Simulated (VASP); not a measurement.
Set up this calculation in VASP 6.6.1, as the native input.

- Task: relaxation of cell and atoms
- Functional: PBE
- Potentials or basis: VASP PAW PBE potentials, release 64 (Mg, O)
- Cutoff: 600 eV
- k mesh: 8 × 8 × 8
- Occupations: gaussian, width 0.01 eV
- Spin: no spin polarisation
- Target pressure: 93.5 GPa
- Dipole correction: no
- Further INCAR settings: ALGO = Normal; EDIFF = 1e-07; IBRION = 2; EDIFFG = -0.002; NSW = 80; ISIF = 3

The structure of MgO2 lies in POSCAR:

```
MgO2
1.0
   -2.0093401352      2.0093401352      2.3807203008
    2.0093401352     -2.0093401352      2.3807203008
    2.0093401352      2.0093401352     -2.3807203008
Mg O
2 4
Direct
    0.2500000000      0.2500000000      0.0000000000
    0.7500000000      0.7500000000      0.0000000000
    0.1239132436      0.6239132436      0.7478264872
    0.6239132436      0.8760867564      0.5000000000
    0.8760867564      0.3760867564      0.2521735128
    0.3760867564      0.1239132436      0.5000000000
```

These files were run (other wordings do the same):

INCAR

```
SYSTEM = MgO2
PREC     = Accurate       ! precision mode
ENCUT    = 600            ! plane-wave cutoff, eV
EDIFF    = 1E-7           ! SCF threshold, eV
ISMEAR   = 0              ! smearing method
SIGMA    = 0.01           ! smearing width, eV
LREAL    = .False.        ! projectors in reciprocal space
LASPH    = .True.         ! aspherical terms in the spheres
NELM     = 120            ! most SCF steps
ALGO     = Normal         ! electronic algorithm
ISIF     = 3              ! what is computed and relaxed
LWAVE    = .False.        ! write WAVECAR
LCHARG   = .False.        ! write CHGCAR
GGA      = PE             ! functional
IBRION   = 2              ! ionic algorithm
NSW      = 80             ! ionic steps
EDIFFG   = -0.002         ! ionic threshold
PSTRESS  = 935.0        
GGA_COMPAT= .False.      
NELMIN   = 4
```

KPOINTS

```
regular mesh
0
Gamma
  8 8 8
  0 0 0
```

Potentials or basis: VASP PAW PBE potentials, release 64 (Mg, O).

Run with:

```bash
$ cat potpaw_PBE.64/Mg/POTCAR potpaw_PBE.64/O/POTCAR > POTCAR
$ mpirun -np 1 vasp_std > vasp.out
```

Results of the run:

- Relaxed volume: 6.40 Å³/atom
- Relaxed cell: a = 3.706 Å, b = 3.706 Å, c = 3.706 Å, α = 114.36°, β = 114.36°, γ = 100.09°
- Space group after relaxing (to 0.05 Å): I4/mcm (No. 140)
- Energy change on relaxing (the enthalpy is what falls): +3.0 meV/atom
- Ionic steps: 7
- Pressure after relaxing: 93.5 GPa
- Band gap on the k mesh: 3.66 eV, indirect (least direct gap 4.63 eV)

Caveat: the cell is relaxed towards a set pressure, so the enthalpy falls and the energy may rise.

It took 5.2 min on 1 thread of AMD EPYC 7R13 (shared host), peak memory 0.17 GiB.
